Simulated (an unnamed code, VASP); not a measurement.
**Two plane-wave programs on W**

```
CELL_PARAMETERS angstrom
-1.59730 1.59730 1.59730
1.59730 -1.59730 1.59730
1.59730 1.59730 -1.59730
ATOMIC_POSITIONS crystal
W 0.00000 0.00000 0.00000
```

Alike in both runs: task relaxation of cell and atoms; functional LDA; k mesh 8 × 8 × 8; occupations gaussian, width 0.1 eV; no spin polarisation.

|  | VASP | unnamed code |
| --- | --- | --- |
| version | VASP 6.6.1 | unnamed code |
| potentials or method | VASP PAW LDA potentials, release 64 (W_sv), cutoff 500 eV | scalar-relativistic, plane waves, PAW |
| valence electrons in the cell | 14 | 14 |

```csv
,VASP,unnamed code,unnamed code less VASP
"gap on the k mesh at the Fermi level, each at its own relaxed structure (eV)",none,none,-
relaxed volume (Å³/atom),15.55,15.45,-0.098
relaxed cell length with the largest relative difference (Å),2.723,2.718,-0.0057
```

LDA's correlation is that of Perdew and Zunger in VASP and of Perdew and Wang (1992) in the unnamed code. A gap of «none» marks a metal or a gap that the smearing closes.

Neither program's run includes spin-orbit coupling.

Time and hardware:

- unnamed code: 2.6 s of wall time on 1 thread of an Arm Neoverse V1, started by `dft run input.yaml --threads 1 --pin off --max-ram 2048MiB --backend cpu --events-out ev --progress --plain --runs-dir out`.

Each run was timed once on a shared host, so it is rough. The unnamed code's time covers its whole relaxation, of 5 steps. The unnamed code was a development build.
